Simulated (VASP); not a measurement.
# Ni (Fm-3m) in VASP: notebook

The runs below take Ni through single point, with PBE.

Everything below comes from runs of VASP 6.6.1. Logs are shortened: lines on timing, memory, paths and dates and some standing lists are left out, and cuts for length are marked.

## (1) The cell of the first run

Symmetry: Fm-3m, No. 225, cubic system. The conventional cell has a = 3.544 Å, b = 3.544 Å, c = 3.544 Å, α = 90.00°, β = 90.00°, γ = 90.00°. Within 3.3 Å of Ni (site symmetry m-3m) lie 12 Ni at 2.51 Å.

## (2) Single point, PBE, collinear spin, ferromagnetic start

File INCAR:

```
SYSTEM = Ni
ALGO = Normal
EDIFF = 1E-7
ENCUT = 520
GGA = PE
ISIF = 2
ISMEAR = -1
ISPIN = 2
LASPH = .TRUE.
LCHARG = .TRUE.
LELF = .TRUE.
LMAXMIX = 4
LORBIT = 11
LREAL = .FALSE.
LVHAR = .TRUE.
LWAVE = .FALSE.
MAGMOM = 2 2
NBANDS = 21
NELM = 150
PREC = Accurate
SIGMA = 0.1
```

File KPOINTS:

```
k-points
0
G
  6 12 12
  0 0 0
```

File POSCAR:

```
Ni
1.0
    0.0000000000      3.5439000000      3.5439000000
    1.7719500000      0.0000000000      1.7719500000
    1.7719500000      1.7719500000      0.0000000000
Ni
2
Direct
    0.0000000000      0.0000000000      0.0000000000
    0.5000000000      0.0000000000      0.0000000000
```

Potentials or basis: VASP PAW PBE potentials, release 64 (Ni).

Launch:

```sh
cat potpaw_PBE.64/Ni/POTCAR > POTCAR
mpirun -np 1 vasp_std > vasp.out
```

OUTCAR:

```text
SYSTEM = Ni
   EDIFF = 1E-7
   ENCUT = 520
   GGA = PE
   ISIF = 2
   ISMEAR = -1
   ISPIN = 2
   LASPH = .TRUE.
   LORBIT = 11
   LREAL = .FALSE.
   NELM = 150
   PREC = Accurate

 ion  position               nearest neighbor table
   1  0.000  0.000  0.000-   2 2.51   2 2.51   2 2.51   2 2.51   2 2.51   2 2.51
   2  0.500  0.000  0.000-   1 2.51   1 2.51   1 2.51   1 2.51   1 2.51   1 2.51

  LATTYP: Found a trigonal (rhomboedric) cell.
 ALAT       =     4.3403733497
 COS(alpha) =     0.8333333333

  Lattice vectors:

 A1 = (   1.7719500000,  -1.7719500000,  -3.5439000000)
 A2 = (   3.5439000000,  -1.7719500000,  -1.7719500000)
 A3 = (   1.7719500000,  -3.5439000000,  -1.7719500000)

Analysis of symmetry for initial positions (statically):
=====================================================================
 Subroutine PRICEL returns following result:

  LATTYP: Found a face centered cubic cell.
 ALAT       =     3.5439000000

  Lattice vectors:

 A1 = (   0.0000000000,   1.7719500000,   1.7719500000)
 A2 = (   1.7719500000,   0.0000000000,   1.7719500000)
 A3 = (   1.7719500000,   1.7719500000,   0.0000000000)

   2 primitive cells build up your supercell.

 Routine SETGRP: Setting up the symmetry group for a
 trigonal (rhombohedral) supercell.

 Subroutine GETGRP returns: Found 12 space group operations
 (whereof 12 operations were pure point group operations)
 out of a pool of 12 trial point group operations.

The static configuration has the point symmetry D_3d.

Analysis of symmetry for dynamics (positions and initial velocities):
=====================================================================
 Subroutine PRICEL returns following result:

  LATTYP: Found a face centered cubic cell.
 ALAT       =     3.5439000000

  Lattice vectors:

 A1 = (   0.0000000000,   1.7719500000,   1.7719500000)
 A2 = (   1.7719500000,   0.0000000000,   1.7719500000)
 A3 = (   1.7719500000,   1.7719500000,   0.0000000000)

   2 primitive cells build up your supercell.

 Routine SETGRP: Setting up the symmetry group for a
 trigonal (rhombohedral) supercell.

 Subroutine GETGRP returns: Found 12 space group operations
 (whereof 12 operations were pure point group operations)
 out of a pool of 12 trial point group operations.

The dynamic configuration has the point symmetry D_3d.

Analysis of structural, dynamic, and magnetic symmetry:
=====================================================================
 Subroutine PRICEL returns following result:

  LATTYP: Found a face centered cubic cell.
 ALAT       =     3.5439000000

  Lattice vectors:

 A1 = (   0.0000000000,   1.7719500000,   1.7719500000)
 A2 = (   1.7719500000,   0.0000000000,   1.7719500000)
 A3 = (   1.7719500000,   1.7719500000,   0.0000000000)

   2 primitive cells build up your supercell.

 Routine SETGRP: Setting up the symmetry group for a
 trigonal (rhombohedral) supercell.

 Subroutine GETGRP returns: Found 12 space group operations
 (whereof 12 operations were pure point group operations)
 out of a pool of 12 trial point group operations.

The overall configuration has the point symmetry D_3d.

 Subroutine INISYM returns: Found 12 space group operations
 (whereof 12 operations are pure point group operations),
 and found     2 'primitive' translations

----------------------------------------------------------------------------------------

                                     Primitive cell

  volume of cell :      11.1272

  direct lattice vectors                    reciprocal lattice vectors
     0.000000000  1.771950000  1.771950000    -0.282175005  0.282175005  0.282175005
     1.771950000  0.000000000  1.771950000     0.282175005 -0.282175005  0.282175005
     1.771950000  1.771950000  0.000000000     0.282175005  0.282175005 -0.282175005

  length of vectors
     2.505915722  2.505915722  2.505915722     0.488741445  0.488741445  0.488741445

  position of ions in fractional coordinates (direct lattice)
     0.000000000  0.000000000  0.000000000

  ion indices of the primitive-cell ions
   primitive index   ion index
                 1           1

----------------------------------------------------------------------------------------

 KPOINTS: k-points

Automatic generation of k-mesh.
 Grid dimensions read from file:
 generate k-points for:    6   12   12

 Generating k-lattice:

  Cartesian coordinates                     Fractional coordinates (reciprocal lattice)
    -0.023514584  0.023514584  0.023514584     0.166666667  0.000000000  0.000000000
     0.023514584 -0.023514584  0.023514584     0.000000000  0.083333333  0.000000000
     0.023514584  0.023514584 -0.023514584     0.000000000  0.000000000  0.083333333

  Length of vectors
     0.040728454  0.040728454  0.040728454

  Shift w.r.t. Gamma in fractional coordinates (k-lattice)
     0.000000000  0.000000000  0.000000000

 -----------------------------------------------------------------------------
|                                                                             |
|           W    W    AA    RRRRR   N    N  II  N    N   GGGG   !!!           |
|           W    W   A  A   R    R  NN   N  II  NN   N  G    G  !!!           |
|           W    W  A    A  R    R  N N  N  II  N N  N  G       !!!           |
|           W WW W  AAAAAA  RRRRR   N  N N  II  N  N N  G  GGG   !            |
|           WW  WW  A    A  R   R   N   NN  II  N   NN  G    G                |
|           W    W  A    A  R    R  N    N  II  N    N   GGGG   !!!           |
|                                                                             |
|     Your reciprocal lattice and k-lattice belong to different lattice       |
|     classes:                                                                |
|                                                                             |
|        The reciprocal lattice is rhombohedral (trigonal),                   |
|        whereas your k-lattice is body-centered cubic.                       |
|                                                                             |
|     Results are often still useful ...                                      |
|                                                                             |
 -----------------------------------------------------------------------------

 Subroutine IBZKPT returns following result:
 ===========================================

 Found     98 irreducible k-points:

 Following reciprocal coordinates:
            Coordinates               Weight
  0.000000  0.000000  0.000000      1.000000
  0.166667  0.000000  0.000000      2.000000
  0.333333  0.000000  0.000000      2.000000
  0.500000  0.000000  0.000000      1.000000
  0.000000  0.083333  0.000000      6.000000
  0.166667  0.083333  0.000000      6.000000
[... 16 lines left out ...]
  0.000000  0.333333  0.000000      6.000000
  0.166667  0.333333  0.000000      6.000000
 [... further k-points ...]
   k-points           NKPTS =     98   k-points in BZ     NKDIM =     98   number of bands    NBANDS=     21
   number of dos      NEDOS =    301   number of ions     NIONS =      2
   total plane-waves  NPLWV =  16000
   dimension x,y,z NGX =    40 NGY =   20 NGZ =   20
   dimension x,y,z NGXF=    80 NGYF=   40 NGZF=   40
   ions per type =               2
   NGX,Y,Z   is equivalent  to a cutoff of  13.27, 13.27, 13.27 a.u.
   NGXF,Y,Z  is equivalent  to a cutoff of  26.54, 26.54, 26.54 a.u.
 SYSTEM =  Ni
   PREC   = accura    normal or accurate (medium, high low for compatibility)
   ISTART =      0    job   : 0-new  1-cont  2-samecut
   ICHARG =      2    charge: 1-file 2-atom 10-const
   ISPIN  =      2    spin polarized calculation?
   LNONCOLLINEAR =      F non collinear calculations
   LSORBIT =      F    spin-orbit coupling
   LASPH  =      T    aspherical Exc in radial PAW
   ENCUT  =  520.0 eV  38.22 Ry    6.18 a.u.   9.32  4.66  4.66*2*pi/ulx,y,z
   NELM   =    150;   NELMIN=  2; NELMDL= -5     # of ELM steps
   EDIFF  = 0.1E-06   stopping-criterion for ELM
   LREAL  =      F    real-space projection
   EDIFFG = 0.1E-05   stopping-criterion for IOM
   NSW    =      0    number of steps for IOM
   IBRION =     -1    ionic relax: 0-MD 1-quasi-New 2-CG
   NFREE  =      0    steps in history (QN), initial steepest desc. (CG)
   ISIF   =      2    stress and relaxation
   ISYM   =      2    0-nonsym 1-usesym 2-fastsym
   POTIM  = 0.5000    time-step for ionic-motion
   TEBEG  =    0.0;   TEEND  =   0.0 temperature during run
   PSTRESS=    0.0 pullay stress
   NELECT =      20.0000    total number of electrons
   NUPDOWN=      -1.0000    fix difference up-down
   EMIN   =  10.00;   EMAX   =-10.00  energy-range for DOS
   EFERMI =   0.00;   METHOD = LEGACY
   ISMEAR =    -1;   SIGMA  =   0.10  broadening in eV -4-tet -1-fermi 0-gaus
   EFERMI_NEDOS =   21; number of points for ismear=-14 and -15
   IALGO  =     38    algorithm
   IMIX   =      4    mixing-type and parameters
     AMIX     =   0.40;   BMIX     =  1.00
     AMIX_MAG =   1.60;   BMIX_MAG =  1.00
  volume/ion in A,a.u.               =      11.13        75.09
  Fermi-wavevector in a.u.,A,eV,Ry     =   1.579841  2.985467 33.958747  2.495897
  Thomas-Fermi vector in A             =   2.680159
   LORBIT       =     11    0 simple, 1 ext, 2 COOP (PROOUT), +10 PAW based schemes
   GGA     = PE    functional components
   LHFCALC =     F    Hartree Fock is set to
   AEXX    =    0.0000 exact exchange contribution
   IVDW    =     0    specifies the selected vdW correction
   LEPSILON=     F    determine dielectric tensor
   LRPA    =     F    only Hartree local field effects (RPA)
 spin polarized calculation
  energy-cutoff  :      520.00
  volume of cell :       22.25
 maximum number of plane-waves:       612
 NGX is ok and might be reduce to    40
   NGX = 19   NGY =  9   NGZ =  9

 number of electron      20.0000017 magnetization       1.2792897

 Free energy of the ion-electron system (eV)
  ---------------------------------------------------
  ext. energy  EPLUGINS =         0.00000000
  ---------------------------------------------------
  free energy    TOTEN  =       -10.99037009 eV

  energy without entropy =      -10.87879034  energy(sigma->0) =      -10.93458022

 E-fermi :   9.0472     XC(G=0): -13.1239

 val. band max:        9.0434629592   @ k =   0.3333   0.3333   0.1667
 cond. band min:       9.0689464164   @ k =   0.1667   0.5000   0.1667
 fundamental gap:      0.0254834571
 Fermi energy:         9.0472012971

 spin component 1

 k-point     1 :       0.0000    0.0000    0.0000
  band No.  band energies     occupation
      1       0.2064      1.00000
      2       4.3475      1.00000
      3       6.6832      1.00000
      4       6.6832      1.00000
      5       6.6832      1.00000
      6       6.6968      1.00000
[... 13 lines left out ...]
     20      36.2756      0.00000
     21      36.2756      0.00000

 k-point     2 :       0.1667    0.0000    0.0000
  band No.  band energies     occupation
      1       0.4727      1.00000
      2       4.2194      1.00000
      3       6.6178      1.00000
      4       6.7345      1.00000
      5       6.7345      1.00000
      6       6.7399      1.00000
[... 520 lines left out ...]
 k-point    24 :       0.1667    0.3333    0.0000
  band No.  band energies     occupation
      1       3.4271      1.00000
      2       5.1963      1.00000
      3       5.4720      1.00000
      4       6.3273      1.00000
      5       6.8075      1.00000
      6       6.9580      1.00000
[... 13 lines left out ...]
     20      34.2347      0.00000
     21      38.4777      0.00000

 [... further k-points ...]

 spin component 2

 k-point     1 :       0.0000    0.0000    0.0000
  band No.  band energies     occupation
      1       0.1721      1.00000
      2       4.7812      1.00000
      3       7.3312      1.00000
      4       7.3312      1.00000
      5       7.4383      1.00000
      6       7.4383      1.00000
[... 13 lines left out ...]
     20      36.2699      0.00000
     21      36.2802      0.00000

 k-point     2 :       0.1667    0.0000    0.0000
  band No.  band energies     occupation
      1       0.4388      1.00000
      2       4.5655      1.00000
      3       7.3636      1.00000
      4       7.3754      1.00000
      5       7.3754      1.00000
      6       7.4970      1.00000
[... 520 lines left out ...]
 k-point    24 :       0.1667    0.3333    0.0000
  band No.  band energies     occupation
      1       3.4875      1.00000
      2       5.6430      1.00000
      3       6.0096      1.00000
      4       6.9078      1.00000
      5       7.4563      1.00000
      6       7.5775      1.00000
[... 13 lines left out ...]
     20      34.3378      0.00000
     21      38.4584      0.00000

 [... further k-points ...]
[... 5 lines left out ...]
  --------------------------------------------------------------------------------------
  -------------------------------------------------------------------------------------
  Total       -0.4945510     -0.4945510     -0.4945510      0.0000018     -0.0000018      0.0000018
  in kB      -35.6046947    -35.6046947    -35.6046947      0.0001322     -0.0001322      0.0001322
  external PRESSURE =     -35.6046947 kB  Pullay stress =       0.0000000 kB

 VOLUME and BASIS-vectors are now :
 -----------------------------------------------------------------------------
  energy-cutoff  :      520.00
  volume of cell :       22.25
      direct lattice vectors                 reciprocal lattice vectors
     0.000000000  3.543900000  3.543900000    -0.141087502  0.141087502  0.141087502
     1.771950000  0.000000000  1.771950000     0.282175005 -0.282175005  0.282175005
     1.771950000  1.771950000  0.000000000     0.282175005  0.282175005 -0.282175005

 POSITION                                       TOTAL-FORCE (eV/Angst)
 -----------------------------------------------------------------------------------
      0.00000      0.00000      0.00000        -0.000000     -0.000000     -0.000000
      0.00000      1.77195      1.77195         0.000000      0.000000      0.000000
 -----------------------------------------------------------------------------------
    total drift:                               -0.000000     -0.000000     -0.000000

  FREE ENERGIE OF THE ION-ELECTRON SYSTEM (eV)
  ---------------------------------------------------
  free  energy   TOTEN  =       -10.9903700934 eV

  energy  without entropy=      -10.8787903410  energy(sigma->0) =      -10.93458022

 total charge

# of ion       s       p       d       tot
------------------------------------------
    1        0.489   0.479   8.303   9.271
    2        0.489   0.479   8.303   9.271
--------------------------------------------------
tot          0.977   0.957  16.606  18.541

 magnetization (x)

# of ion       s       p       d       tot
------------------------------------------
    1       -0.006  -0.024   0.684   0.653
    2       -0.006  -0.024   0.684   0.653
--------------------------------------------------
tot         -0.012  -0.049   1.368   1.307
```

Wall time 63 s (1 thread of Intel Xeon 6975P-C, shared host); peak memory 0.2 GiB.

What came out:

| Property | Result |
| --- | --- |
| Free energy | -10.9904 eV |
| Pressure | -3.6 GPa |
| Net moment | 1.28 μB per cell |
| Site moments | Ni +0.65 μB |
| Valence electrons inside the program's atomic spheres | Ni 9.27 |

Levels at points of the mesh, in eV from the Fermi level:
Spin up:
```tsv
k point	band 7	band 8	band 9	band 10	band 11	band 12	band 13	band 14	band 15	band 16
(0.00, 0.00, 0.00)	-2.35	-1.24	-1.24	-0.60	-0.60	-0.24	5.52	22.05	23.55	24.30
(0.50, 0.00, 0.00)	-2.15	-2.15	-1.17	-1.17	-1.17	-1.17	14.21	14.21	23.62	23.62
(0.00, 0.50, 0.00)	-0.60	-0.56	-0.47	-0.47	-0.24	2.45	5.52	9.03	14.63	14.63
(0.50, 0.50, 0.00)	-1.52	-1.52	-0.55	-0.55	2.19	2.19	8.31	8.31	14.35	14.35
```
Spin down:
```tsv
k point	band 6	band 7	band 8	band 9	band 10	band 11	band 12	band 13
(0.00, 0.00, 0.00)	-1.61	-1.61	-0.62	-0.62	-0.30	0.17	0.17	5.94
(0.50, 0.00, 0.00)	-1.44	-1.44	-1.44	-0.50	-0.50	-0.50	-0.50	14.35
(0.00, 0.50, 0.00)	-0.30	0.09	0.17	0.17	0.39	0.39	2.41	5.94
(0.50, 0.50, 0.00)	-1.72	-0.86	-0.86	0.23	0.23	2.57	2.57	8.52
```

## (3) Single point, PBE

File INCAR:

```
ALGO = Normal
EDIFF = 1E-6
ENCUT = 600
GGA = PE
GGA_COMPAT = F
ISIF = 2
ISMEAR = -1
LASPH = T
LCHARG = F
LREAL = F
LWAVE = F
NBANDS = 17
NELM = 120
PREC = Accurate
SIGMA = 0.1
```

File KPOINTS:

```
k-points
0
Gamma
  6 12 12
```

POSCAR is that of step 2.

Potentials or basis: VASP PAW PBE potentials, release 64 (Ni).

Launch:

```sh
cat potpaw_PBE.64/Ni/POTCAR > POTCAR
mpirun -np 1 vasp_std > vasp.out
```

Wall time 29 s (1 thread of Intel Xeon 6975P-C, shared host); peak memory 0.17 GiB.

The run converged. Its results:

| Property | Result |
| --- | --- |
| Free energy | -10.9283 eV |
| Pressure | -4.8 GPa |
| Band gap on the k mesh | zero (band 10 reaches 9.04 eV, above the bottom of band 11 at 8.24 eV) |

Levels at points of the mesh, in eV from the Fermi level:
```csv
k point,band 6,band 7,band 8,band 9,band 10,band 11,band 12,band 13,band 14,band 15
"(0.00, 0.00, 0.00)",-1.81,-1.81,-0.75,-0.75,-0.12,-0.04,-0.04,5.89,22.12,23.61
"(0.50, 0.00, 0.00)",-1.62,-1.62,-1.62,-0.66,-0.66,-0.66,-0.66,14.43,14.43,23.70
"(0.00, 0.50, 0.00)",-0.12,-0.06,-0.04,-0.04,0.14,0.14,2.58,5.89,9.31,14.79
"(0.50, 0.50, 0.00)",-1.84,-1.01,-1.01,0.01,0.01,2.54,2.54,8.57,8.57,14.56
```

Caveat: the run has no spin polarisation.

## (4) Single point, PBE, collinear spin, antiferromagnetic start

File INCAR:

```
PREC     = Accurate       # precision mode
ENCUT    = 600            # plane-wave cutoff, eV
EDIFF    = 1E-6           # SCF threshold, eV
ISMEAR   = -1             # smearing method
SIGMA    = 0.1            # smearing width, eV
LREAL    = False          # projectors in reciprocal space
LASPH    = True           # aspherical terms in the spheres
NELM     = 200            # most SCF steps
ALGO     = Normal         # electronic algorithm
ISIF     = 2              # what is computed and relaxed
LWAVE    = False          # write WAVECAR
LCHARG   = True           # write CHGCAR
ISPIN    = 2              # spin polarisation
MAGMOM   = 2 -2           # initial moments
LORBIT   = 11             # projections on sites
LMAXMIX  = 4              # l up to which the mixer works
GGA      = PE             # functional
LELF     = True           # ELF
LVHAR    = True         
NBANDS   = 21             # bands
GGA_COMPAT= False
```

File KPOINTS:

```
Automatic mesh
0
Gamma
  6 12 12
```

POSCAR is that of step 3.

Launch:

```sh
cat potpaw_PBE.64/Ni/POTCAR > POTCAR
mpirun -np 1 vasp_std > vasp.out
```

Run time: 1.7 min. Hardware: 1 thread of Intel Xeon 6975P-C, shared host; peak memory 0.21 GiB.

The run converged. Its results:

```yaml
Free_energy: -10.9283 eV
Pressure: -4.8 GPa
Band_gap_on_the_k_mesh: zero (filled and empty bands overlap)
Net_moment: 0.00 μB per cell
Valence_electrons_inside_the_program's_atomic_spheres: Ni 9.27
```

Levels at points of the mesh, in eV from the Fermi level:
Spin up:
| k point | band 6 | band 7 | band 8 | band 9 | band 10 | band 11 | band 12 | band 13 | band 14 | band 15 |
| --- | --- | --- | --- | --- | --- | --- | --- | --- | --- | --- |
| (0.00, 0.00, 0.00) | -1.81 | -1.81 | -0.75 | -0.75 | -0.12 | -0.04 | -0.04 | 5.89 | 22.12 | 23.61 |
| (0.50, 0.00, 0.00) | -1.62 | -1.62 | -1.62 | -0.66 | -0.66 | -0.66 | -0.66 | 14.43 | 14.43 | 23.70 |
| (0.00, 0.50, 0.00) | -0.12 | -0.06 | -0.04 | -0.04 | 0.14 | 0.14 | 2.58 | 5.89 | 9.31 | 14.79 |
| (0.50, 0.50, 0.00) | -1.84 | -1.01 | -1.01 | 0.01 | 0.01 | 2.54 | 2.54 | 8.57 | 8.57 | 14.56 |
Spin down:
```tsv
k point	band 6	band 7	band 8	band 9	band 10	band 11	band 12	band 13	band 14	band 15
(0.00, 0.00, 0.00)	-1.81	-1.81	-0.75	-0.75	-0.12	-0.04	-0.04	5.89	22.12	23.61
(0.50, 0.00, 0.00)	-1.62	-1.62	-1.62	-0.66	-0.66	-0.66	-0.66	14.43	14.43	23.70
(0.00, 0.50, 0.00)	-0.12	-0.06	-0.04	-0.04	0.14	0.14	2.58	5.89	9.31	14.79
(0.50, 0.50, 0.00)	-1.84	-1.01	-1.01	0.01	0.01	2.54	2.54	8.57	8.57	14.56
```

Caveat: the starting moments collapsed, and a magnetic state may lie lower.

(Continued in part 2 of 2.)
